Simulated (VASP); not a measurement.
# Al16CN14 (a cell with a defect) in VASP: further runs

Al16CN14 (a cell with a defect) is run at these levels: PBE, LDA; tasks: single point.

All numbers are computed with VASP 6.6.1; they aren't measurements. Logs are shortened: lines on timing, memory, paths and dates and some standing lists are left out, and cuts for length are marked.

## (1) The cell of the first run

The cell holds a defect, 31 atoms: a = 6.260 Å, b = 6.260 Å, c = 10.035 Å, α = 90.00°, β = 90.00°, γ = 120.00°.

## (2) Single point, PBE, collinear spin

INCAR reads:

```
PREC     = Accurate       # precision mode
ENCUT    = 520            # plane-wave cutoff, eV
EDIFF    = 1E-6           # SCF threshold, eV
ISMEAR   = -1             # smearing method
SIGMA    = 0.01           # smearing width, eV
LREAL    = Auto         
LASPH    = True           # aspherical terms in the spheres
NELM     = 200            # most SCF steps
ALGO     = Normal         # electronic algorithm
ISIF     = 2              # what is computed and relaxed
LWAVE    = False          # write WAVECAR
LCHARG   = False          # write CHGCAR
ISPIN    = 2              # spin polarisation
MAGMOM   = 0.01 0 0 0 0.01 0.01 0 0 0 0.01 0 0 0 0.01 0 0 0.06 0 0.01 0 0.05 0 0 0 0 0.01 0.01 0 0.01 0.01 0.31 # initial moments
LORBIT   = 11             # projections on sites
NUPDOWN  = 1.0            # fixed moment
GGA      = PE             # functional
NBANDS   = 86             # bands
NELECT   = 121.0        
GGA_COMPAT= False
```

KPOINTS reads:

```
regular mesh
0
Gamma
  1 1 1
```

POSCAR reads:

```
Al16CN14
1.0
    6.2595139128      0.0000000578      0.0000000000
   -3.1297570064      5.4208980350      0.0000000000
    0.0000000000      0.0000000000     10.0348065929
Al N C
16 14 1
Direct
    0.3392806134      0.1837749053      0.2566508480
    0.1654842030      0.3322542007      0.4999944561
    0.3378681973      0.1733417223      0.7468773761
    0.1616246394      0.3317494193      0.9991327021
    0.3381835624      0.6577813581      0.2580969525
    0.1719260508      0.8365334452      0.5031719014
    0.3374763851      0.6638702424      0.7463234274
    0.1644976528      0.8326085318      0.9596914856
    0.8265602128      0.1648938007      0.2530021536
    0.6746508134      0.3365694327      0.5005200145
    0.8344326807      0.1668438569      0.7494970591
    0.6642180721      0.3301216157      0.9970488950
    0.7976632666      0.6485936838      0.2538513424
    0.6739242196      0.8393859982      0.5004014158
    0.8297098598      0.6643892876      0.7425667337
    0.6647430824      0.8352263896      0.9965018134
    0.3373431836      0.1699634435      0.4403623997
    0.1611048318      0.3306420701      0.1897690416
    0.3307929126      0.1711289440      0.9401908654
    0.1681473466      0.3317909716      0.6890474451
    0.3362050722      0.6708206900      0.4420401632
    0.3313936035      0.6639653208      0.9392594794
    0.1725604471      0.8346628456      0.6984052681
    0.8338817488      0.1691361126      0.4394161889
    0.6576682979      0.3256133022      0.1853463696
    0.8312837838      0.1676877831      0.9393345433
    0.6685675030      0.3300339514      0.6913961945
    0.6595766405      0.8332221571      0.1853022278
    0.8259685078      0.6643064852      0.9396742311
    0.6687118698      0.8345150528      0.6910622463
    0.8423361714      0.6736106466      0.4385014454
```

Potentials or basis: VASP PAW PBE potentials, release 64 (Al, N, C).

On the command line:

```
$ cat potpaw_PBE.64/Al/POTCAR potpaw_PBE.64/N/POTCAR potpaw_PBE.64/C/POTCAR > POTCAR
$ mpirun -np 1 vasp_gam > vasp.out
```

OUTCAR:

```text
PREC = Accurate
   ENCUT = 520
   EDIFF = 1E-6
   ISMEAR = -1
   LREAL = Auto
   LASPH = True
   NELM = 200
   ISIF = 2
   ISPIN = 2
   LORBIT = 11
   NUPDOWN = 1.0
   GGA = PE
   NELECT = 121.0

 ion  position               nearest neighbor table
   1  0.339  0.184  0.257-  17 1.85  25 1.87  18 1.89  13 2.89   5 2.97   2 3.00  10 3.05   6 3.11
                             9 3.11   4 3.13  12 3.15   9 3.15   5 3.29
   2  0.165  0.332  0.500-  20 1.90  24 1.90  17 1.91  21 1.93   5 3.00   1 3.00   7 3.06   3 3.06
                            11 3.08  14 3.08   9 3.09  10 3.09   6 3.12   6 3.14  10 3.17  14 3.18
   3  0.338  0.173  0.747-  20 1.87  27 1.88  23 1.90  19 1.94   8 2.82   6 3.05   2 3.06  12 3.07
                             7 3.07  10 3.07  15 3.08   4 3.11  11 3.13  11 3.13  15 3.18   7 3.19
   4  0.162  0.332  0.999-  19 1.88  26 1.89  22 1.90  18 1.91  11 3.07  12 3.11  16 3.11   7 3.11
                             3 3.11   9 3.13   1 3.13   5 3.14  16 3.15   8 3.15  12 3.15   8 3.16
   5  0.338  0.658  0.258-  21 1.85  28 1.89  18 1.90  13 2.91   1 2.97   2 3.00  14 3.04   6 3.09
                             9 3.12   4 3.14   9 3.15  16 3.17   1 3.29  13 3.36
   6  0.172  0.837  0.503-  21 1.89  31 1.90  17 1.91  23 1.96  15 3.04   3 3.05   7 3.05   5 3.09
                             1 3.11  10 3.12   2 3.12  14 3.13  14 3.13   2 3.14  10 3.14  13 3.22
   7  0.337  0.664  0.746-  30 1.88  23 1.88  20 1.89  22 1.94   8 2.83   6 3.05   2 3.06  14 3.07
                             3 3.07  16 3.07  15 3.08   4 3.11  11 3.13  11 3.13  15 3.18   3 3.19
   8  0.164  0.833  0.960-  22 1.83  19 1.85  29 1.85   3 2.82   7 2.83  15 2.84  12 3.14  16 3.14
                             4 3.15  16 3.16   4 3.16  12 3.16
   9  0.827  0.165  0.253-  24 1.87  25 1.91  18 1.92  28 1.92  10 3.04  14 3.05   2 3.09   1 3.11
                             5 3.12  13 3.12  12 3.12   4 3.13  16 3.13  13 3.15   5 3.15   1 3.15
  10  0.675  0.337  0.501-  24 1.87  27 1.92  17 1.93  31 1.93  13 3.01  15 3.01   9 3.04   1 3.05
                            11 3.07   3 3.07   2 3.09  14 3.11   6 3.12   6 3.14  14 3.15   2 3.17
  11  0.834  0.167  0.749-  27 1.88  30 1.89  26 1.91  20 1.91  16 3.06  14 3.07   4 3.07  10 3.07
                            12 3.07   2 3.08   3 3.13   7 3.13  15 3.13   7 3.13  15 3.13   3 3.13
  12  0.664  0.330  0.997-  26 1.88  25 1.89  19 1.90  29 1.90   3 3.07  11 3.07  16 3.10  13 3.11
                             4 3.11   9 3.12  15 3.13   8 3.14   1 3.15   4 3.15  16 3.16   8 3.16
  13  0.798  0.649  0.254-  31 1.87  28 1.89  25 1.89   1 2.89   5 2.91  10 3.01  14 3.01  12 3.11
                            16 3.11   9 3.12   9 3.15   6 3.22   5 3.36
  14  0.674  0.839  0.500-  24 1.89  30 1.91  31 1.92  21 1.92  13 3.01  15 3.02   5 3.04   9 3.05
                            11 3.07   7 3.07   2 3.08  10 3.11   6 3.13   6 3.13  10 3.15   2 3.18
  15  0.830  0.664  0.743-  30 1.87  27 1.88  23 1.91  29 1.98   8 2.84  10 3.01  14 3.02   6 3.04
                             3 3.08   7 3.08  11 3.13  11 3.13  12 3.13  16 3.13   7 3.18   3 3.18
  16  0.665  0.835  0.997-  29 1.89  26 1.89  28 1.89  22 1.90  11 3.06   7 3.07  12 3.10   4 3.11
                            13 3.11  15 3.13   9 3.13   8 3.14   4 3.15   8 3.16  12 3.16   5 3.17
  17  0.337  0.170  0.440-   1 1.85   2 1.91   6 1.91  10 1.93
  18  0.161  0.331  0.190-   1 1.89   5 1.90   4 1.91   9 1.92
  19  0.331  0.171  0.940-   8 1.85   4 1.88  12 1.90   3 1.94
  20  0.168  0.332  0.689-   3 1.87   7 1.89   2 1.90  11 1.91
  21  0.336  0.671  0.442-   5 1.85   6 1.89  14 1.92   2 1.93
  22  0.331  0.664  0.939-   8 1.83  16 1.90   4 1.90   7 1.94
  23  0.173  0.835  0.698-   7 1.88   3 1.90  15 1.91   6 1.96
  24  0.834  0.169  0.439-   9 1.87  10 1.87  14 1.89   2 1.90
  25  0.658  0.326  0.185-   1 1.87  13 1.89  12 1.89   9 1.91
  26  0.831  0.168  0.939-  12 1.88   4 1.89  16 1.89  11 1.91
  27  0.669  0.330  0.691-  11 1.88   3 1.88  15 1.88  10 1.92
[... 50 lines left out ...]
  ---------------------------------------------------
  free energy    TOTEN  =      -221.89360739 eV

  energy without entropy =     -221.89360646  energy(sigma->0) =     -221.89360693

 E-fermi :   6.6080     XC(G=0): -10.6299

 val. band max:        6.4821486941   @ k =   0.0000   0.0000   0.0000
 cond. band min:       6.7338814985   @ k =   0.0000   0.0000   0.0000
 fundamental gap:      0.2517328044
 Fermi energy:         6.6006416339

 spin component 1

 k-point     1 :       0.0000    0.0000    0.0000
  band No.  band energies     occupation
      1      -9.0611      1.00000
      2      -8.2790      1.00000
      3      -8.1816      1.00000
      4      -7.3711      1.00000
      5      -7.2571      1.00000
      6      -7.1352      1.00000
[... 64 lines left out ...]
     71      11.6488      0.00000
     72      11.6881      0.00000
 Fermi energy:         6.6080150437

 spin component 2

 k-point     1 :       0.0000    0.0000    0.0000
  band No.  band energies     occupation
      1      -9.0400      1.00000
      2      -8.2652      1.00000
      3      -8.1473      1.00000
      4      -7.3399      1.00000
      5      -7.2405      1.00000
      6      -7.1164      1.00000
[... 64 lines left out ...]
     71      11.6621      0.00000
     72      11.7295      0.00000
 [bands above 72 left out]

------------------------ aborting loop because EDIFF is reached ----------------------------------------

  FORCE on cell =-STRESS in cart. coord.  units (eV):
  Direction    XX          YY          ZZ          XY          YZ          ZX
  --------------------------------------------------------------------------------------
  -------------------------------------------------------------------------------------
  Total        5.7705878      4.8707277    -13.3942179     -2.4376644      1.1712212      1.9864978
  in kB       27.1524975     22.9183622    -63.0241628    -11.4700057      5.5109778      9.3471199
  external PRESSURE =      -4.3177677 kB  Pullay stress =       0.0000000 kB

 VOLUME and BASIS-vectors are now :
 -----------------------------------------------------------------------------
  energy-cutoff  :      520.00
  volume of cell :      340.50
      direct lattice vectors                 reciprocal lattice vectors
     6.259513913  0.000000058  0.000000000     0.159756813  0.092235641  0.000000000
    -3.129757006  5.420898035  0.000000000    -0.000000002  0.184471279  0.000000000
     0.000000000  0.000000000 10.034806593     0.000000000  0.000000000  0.099653141

 POSITION                                       TOTAL-FORCE (eV/Angst)
 -----------------------------------------------------------------------------------
      1.54856      0.99623      2.57544        -0.221590     -0.869460     -0.986651
     -0.00402      1.80112      5.01735        -0.053391      0.162035     -0.200090
      1.57237      0.93967      7.49477         0.071688     -0.072594     -0.085424
     -0.02660      1.79838     10.02610         0.018164      0.140551     -0.339504
      0.05817      3.56577      2.58995        -0.656345      0.235259     -1.124209
     -1.54197      4.53476      5.04923         0.756986      0.466787      0.340456
[... 23 lines left out ...]
      1.57398      4.52382      6.93468        -0.136898     -0.058157      0.114246
      3.16438      3.65157      4.40028        -0.458639     -0.362041      0.533454
 -----------------------------------------------------------------------------------
    total drift:                                0.005048      0.000712     -0.004718

  FREE ENERGIE OF THE ION-ELECTRON SYSTEM (eV)
  ---------------------------------------------------
  free  energy   TOTEN  =      -221.8936073931 eV

  energy  without entropy=     -221.8936064645  energy(sigma->0) =     -221.89360693

 total charge

# of ion       s       p       d       tot
------------------------------------------
    1        0.380   0.413   0.000   0.793
    2        0.339   0.433   0.000   0.772
    3        0.339   0.444   0.000   0.783
    4        0.336   0.435   0.000   0.771
    5        0.379   0.406   0.000   0.785
    6        0.348   0.434   0.000   0.782
[... 23 lines left out ...]
   30        1.199   2.683   0.000   3.882
   31        0.842   1.708   0.000   2.549
--------------------------------------------------
tot         23.227  46.035   0.000  69.262

 magnetization (x)

# of ion       s       p       d       tot
------------------------------------------
    1        0.007   0.012   0.000   0.019
    2        0.000  -0.000   0.000  -0.000
    3        0.000   0.001   0.000   0.001
    4       -0.000   0.000   0.000   0.000
    5        0.007   0.011   0.000   0.018
    6        0.001   0.017   0.000   0.018
[... 23 lines left out ...]
   30        0.002   0.008   0.000   0.010
   31        0.013   0.240   0.000   0.253
--------------------------------------------------
tot          0.050   0.448   0.000   0.498
```

It took 2.9 min on 1 thread of Intel Xeon (Emerald Rapids), shared host; peak memory 0.56 GiB.

What came out:

```yaml
Free_energy: -221.8936 eV
Largest_force: 1.732 eV/Å
Net_moment: 1.00 μB per cell
Site_moments: Al +0.02, -0.00, +0.00, +0.01 (each value once); N +0.06, +0.00, +0.01, +0.05 (each value once); C +0.25 μB
Valence_electrons_inside_the_program's_atomic_spheres: Al 0.79, 0.77, 0.78, 0.76, 0.80, 0.82 (each value once); N 3.87, 3.84, 3.88, 3.86, 3.89, 3.85 (each value once); C 2.55
```

Forces in eV/Å, atoms in the order of the input:
```
Al  -0.222 -0.869 -0.987
Al  -0.053  0.162 -0.200
Al   0.072 -0.073 -0.085
Al   0.018  0.141 -0.340
Al  -0.656  0.235 -1.124
Al   0.757  0.467  0.340
Al   0.133 -0.091 -0.107
Al  -0.248  0.047  0.347
Al   0.190 -0.062 -0.887
Al   0.314 -0.765 -0.010
Al   0.167 -0.069 -0.286
Al  -0.205  0.194 -0.449
Al   0.684  0.477 -1.518
Al  -0.588  0.751 -0.013
Al   0.127 -0.035  0.148
Al  -0.058 -0.096 -0.345
N   -0.060  0.026  1.102
N   -0.185  0.062  0.701
N    0.167 -0.326 -0.219
N   -0.116  0.162  0.183
N    0.184 -0.280  0.962
N    0.016 -0.027 -0.142
N   -0.198  0.114  0.291
N    0.034 -0.155  0.575
N    0.283 -0.033  0.611
N    0.124 -0.114  0.417
N   -0.307  0.283  0.022
N   -0.124  0.239  0.673
N    0.346  0.055 -0.309
N   -0.137 -0.058  0.114
C   -0.459 -0.362  0.533
```

Caveat: the k points lie up to 1.16 Å⁻¹ apart, too coarse for converged energies, forces and pressures; the cell carries a net charge on a neutralising background, which shifts energy and pressure; the cell is charged against a uniform background, so pressure and absolute levels hang on convention; the total moment is fixed, so each spin has its own Fermi level and the state may be an excited one.

## (3) Single point, LDA, collinear spin

INCAR reads:

```
SYSTEM = Al16CN14
PREC = Accurate
ENCUT = 520
EDIFF = 1E-6
ISMEAR = -1
SIGMA = 0.01
LREAL = Auto
LASPH = .True.
NELM = 200
ALGO = Normal
ISIF = 2
LWAVE = .False.
LCHARG = .False.
ISPIN = 2
MAGMOM = 0.05 0 0 0 0.01 0 0 0.02 0 0 0 0 0.04 0 0 0 0.03 0.02 0 0 0.01 0 0 0 0.02 0 0 0.04 0.04 0 0
LORBIT = 11
NUPDOWN = 1.0
GGA = CA
NELECT = 123.0
NBANDS = 86
GGA_COMPAT = .False.
```

KPOINTS reads:

```
Automatic mesh
0
Gamma
  1 1 1
  0.25 0.25 0.25
```

POSCAR reads:

```
Al16CN14
1.0
    6.2595139128      0.0000000578      0.0000000000
   -3.1297570064      5.4208980350      0.0000000000
    0.0000000000      0.0000000000     10.0348065929
Al N C
16 14 1
Direct
    0.3451372858      0.1633663202      0.2536326928
    0.1705385281      0.3368305817      0.4973332076
    0.3325190933      0.1638605503      0.7516595660
    0.1636238126      0.3301519325      1.0031017086
    0.3343132421      0.6832048998      0.2484964860
    0.1724683260      0.8388865773      0.4989514813
    0.3330663996      0.6669044036      0.7504805248
    0.1505967852      0.8186229510      1.0093791173
    0.8323704387      0.1649271590      0.2508821715
    0.6749284314      0.3409421672      0.4988174727
    0.8341456641      0.1660851699      0.7486760440
    0.6632308470      0.3289136733      0.9992945131
    0.8307140078      0.6581877975      0.2428765278
    0.6722613365      0.8350453390      0.4965811692
    0.8337181343      0.6662612966      0.7443754358
    0.6636086352      0.8322637571      0.9968828050
    0.3402549188      0.1754377129      0.4421857038
    0.1715201844      0.3314588312      0.1921704968
    0.3233320179      0.1577528270      0.9435879924
    0.1696763629      0.3326790908      0.6901128515
    0.3366127666      0.6725821866      0.4388717959
    0.3269604760      0.6647965990      0.9413536279
    0.1717127729      0.8335611489      0.6917520316
    0.8350160935      0.1699019984      0.4401542474
    0.6681988386      0.3268786614      0.1854331966
    0.8319628757      0.1668661153      0.9382740395
    0.6663773147      0.3286276395      0.6919190186
    0.6697913069      0.8333547666      0.1840298717
    0.8222851315      0.6617442692      0.9348617235
    0.6661798247      0.8324744399      0.6904368689
    0.8434347694      0.6745188531      0.4342572176
```

Potentials or basis: VASP PAW LDA potentials, release 64 (Al, N, C).

On the command line:

```
$ cat potpaw_LDA.64/Al/POTCAR potpaw_LDA.64/N/POTCAR potpaw_LDA.64/C/POTCAR > POTCAR
$ mpirun -np 1 vasp_std > vasp.out
```

It took 12 min on 1 thread of Intel Xeon (Emerald Rapids), shared host; peak memory 0.5 GiB.

The run converged. Its results:

```
Free energy                                           : -239.5684 eV
Largest force                                         : 0.545 eV/Å
Net moment                                            : 1.00 μB per cell
Site moments                                          : Al +0.07, +0.00, +0.04, -0.00, +0.02, +0.05 (each value once); N +0.02, +0.01, +0.00, -0.00, +0.04, +0.03 (each value once); C -0.00 μB
Valence electrons inside the program's atomic spheres : Al 0.81, 0.82, 0.83, 0.78, 0.86, 0.80, 0.84 (each value once); N 3.81, 3.76, 3.78, 3.79, 3.80, 3.83 (each value once); C 2.53
```

Forces on the atoms (eV/Å):
```
Al  -0.468  0.181  0.004
Al  -0.179  0.115 -0.014
Al   0.121 -0.059  0.033
Al  -0.072  0.052  0.142
Al   0.294 -0.456 -0.049
Al  -0.089  0.060  0.058
Al   0.118 -0.053  0.022
Al  -0.065  0.195 -0.190
Al   0.478 -0.105  0.035
Al  -0.085  0.063  0.055
Al   0.100 -0.069  0.024
Al  -0.165 -0.009 -0.213
Al  -0.145  0.244  0.199
Al  -0.113  0.078  0.056
Al   0.133 -0.088  0.015
Al  -0.088  0.075  0.099
N    0.261 -0.215  0.017
N   -0.134  0.134  0.030
N    0.249 -0.015 -0.075
N   -0.175  0.065 -0.027
N    0.166 -0.058 -0.026
N    0.163 -0.140 -0.044
N   -0.187  0.103 -0.030
N    0.138 -0.071 -0.038
N   -0.090  0.024 -0.127
N    0.118 -0.103 -0.023
N   -0.180  0.109 -0.021
N   -0.275  0.084 -0.012
N    0.236 -0.123  0.090
N   -0.193  0.148  0.014
C    0.129 -0.168 -0.002
```

Caveat: the k points lie up to 0.58 Å⁻¹ apart; the cell carries a net charge on a neutralising background, which shifts energy and pressure; the cell is charged against a uniform background, so pressure and absolute levels hang on convention; the total moment is fixed, so each spin has its own Fermi level and the state may be an excited one.

## (4) Single point, PBE, collinear spin

INCAR reads:

```
SYSTEM = Al16CN14
PREC = Accurate ; ENCUT = 520
EDIFF = 1E-6 ; ISMEAR = -1
SIGMA = 0.01 ; LREAL = Auto
LASPH = .True. ; NELM = 200
ALGO = Normal ; ISIF = 2
LWAVE = .False. ; LCHARG = .False.
ISPIN = 2 ; MAGMOM = 0.02 0.01 0 0 0.02 0 0 0.05 0 0 0 0 0 0 0 0 0.02 0 0.01 0.01 0.02 0.01 0 0.01 0.03 0.01 0.01 0.02 0.02 0.01 0
LORBIT = 11 ; NUPDOWN = 1.0
GGA = PE ; NELECT = 123.0
NBANDS = 86 ; GGA_COMPAT = .False.
```

KPOINTS reads:

```
Automatic mesh
0
Gamma
  1 1 1
  0 0 0
```

POSCAR is that of step 3.

Potentials or basis: VASP PAW PBE potentials, release 64 (Al, N, C).

On the command line:

```
$ cat potpaw_PBE.64/Al/POTCAR potpaw_PBE.64/N/POTCAR potpaw_PBE.64/C/POTCAR > POTCAR
$ mpirun -np 1 vasp_gam > vasp.out
```

Run time: 3.4 min. Hardware: 1 thread of Intel Xeon (Emerald Rapids), shared host; peak memory 0.56 GiB.

Results (log left out):

```yaml
Free_energy: -205.4256 eV
Largest_force: 1.824 eV/Å
Net_moment: 1.00 μB per cell
Site_moments: Al +0.04, +0.01, +0.00, -0.00, +0.02, +0.08 (each value once); N +0.01, +0.00, +0.03, +0.02 (each value once); C +0.00 μB
Valence_electrons_inside_the_program's_atomic_spheres: Al 0.79, 0.78, 0.76, 0.81 (each value once); N 3.89, 3.82, 3.86, 3.87, 3.88, 3.85 (each value once); C 2.57
```

Forces in eV/Å, atoms in the order of the input:
```
Al  -0.550 -0.019  0.790
Al   0.145  0.323 -0.206
Al   0.180  0.091 -0.499
Al  -0.028  0.073 -0.824
Al   0.437 -0.335  0.837
Al   0.011  0.075 -0.805
Al   0.296 -0.086 -0.512
Al  -0.014  0.324 -1.795
Al   0.581 -0.171 -0.033
Al  -0.383  0.168 -0.252
Al   0.057 -0.099 -0.525
Al  -0.257 -0.020 -1.331
Al  -0.413  0.407  1.006
Al  -0.199 -0.227 -0.254
Al  -0.055 -0.197 -0.495
Al  -0.141 -0.043 -0.915
N    0.295  0.068  0.614
N   -0.540 -0.068  0.288
N    0.309  0.060  0.575
N   -0.341 -0.048  0.486
N    0.458 -0.191  0.584
N    0.336 -0.177  0.519
N   -0.209  0.120  0.433
N    0.027 -0.153  0.151
N    0.203 -0.066 -0.117
N    0.153 -0.064  0.651
N   -0.053  0.079  0.446
N   -0.259  0.440 -0.031
N   -0.021 -0.288  0.606
N   -0.123  0.306  0.410
C    0.098 -0.282  0.199
```

Caveat: the k points lie up to 1.16 Å⁻¹ apart, too coarse for converged energies, forces and pressures; the cell carries a net charge on a neutralising background, which shifts energy and pressure; the cell is charged against a uniform background, so pressure and absolute levels hang on convention; the total moment is fixed, so each spin has its own Fermi level and the state may be an excited one.
